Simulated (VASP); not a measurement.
SnTe: elastic constants with PBEsol

Crystal: SnTe.

```xyz
2
Lattice="0.0000 3.6111 3.6111 3.6111 0.0000 3.6111 3.6111 3.6111 0.0000" Properties=species:S:1:pos:R:3 pbc="T T T"
Te    1.8056    1.8056    1.8056
Sn    0.0000    0.0000    0.0000
```

```
Program                   : VASP 6.6.1
Task                      : elastic constants
Functional                : PBEsol
Potentials or basis       : VASP PAW PBE potentials, release 64 (Te, Sn_d)
Cutoff                    : 600 eV
k mesh                    : 5 × 5 × 5
Occupations               : fermi-dirac, width 0.05 eV
Spin                      : no spin polarisation
Dipole correction         : no
Ions in elastic constants : relaxed
Further INCAR settings    : ALGO = Normal; EDIFF = 1e-08; NBANDS = 17; IBRION = 6; POTIM = 0.015; NSW = 1; ISIF = 3
```

* Elastic constants C11, C12, C44: 23, 21, -8 GPa
* Voigt bulk modulus: 21 GPa
* Highest phonon frequency at Γ, LO-TO splitting left out: 102 cm⁻¹

Phonon frequencies in cm⁻¹ (negative: imaginary):
```csv
q point,frequencies
"(0.000, 0.000, 0.000)",0 0 0 102 102 102
```

Elastic tensor in Voigt notation (GPa, in the Cartesian axes of the cell as first typed):
```
23 21 21  0  0  0
21 23 21  0  0  0
21 21 23  0  0  0
 0  0  0 -8  0  0
 0  0  0  0 -8  0
 0  0  0  0  0 -8
```

Clamped-ion elastic tensor (GPa):
```
23 21 21  0  0  0
21 23 21  0  0  0
21 21 23  0  0  0
 0  0  0 -1  0  0
 0  0  0  0 -1  0
 0  0  0  0  0 -1
```

Wall time 20 min on 1 thread of Intel Xeon 8259CL (shared host), peak memory 0.39 GiB.

On the elastic constants: the cell is under a tension of 1.4 GPa (a pressure of −1.4 GPa), the mean of the first three numbers on the first "in kB" line of OUTCAR. By the convention of its IBRION = 6 tables, VASP leaves the pressure out of the nine constants of the upper-left block (C11, C12, …, C33). The slopes of stress against strain, which give the moduli and decide stability, include it. So 1.4 GPa was taken from those nine, and the others, such as C44, are unchanged. That makes C11 23 GPa in place of 24, and the Voigt bulk modulus 21 GPa in place of 23.

Caveat: the cell is under stress, which shifts elastic constants; the elastic tensor has a negative eigenvalue, so either the cell is unstable as it stands or the mesh is too thin; the PAW data sets were made with another functional, which shifts forces and pressure a little.
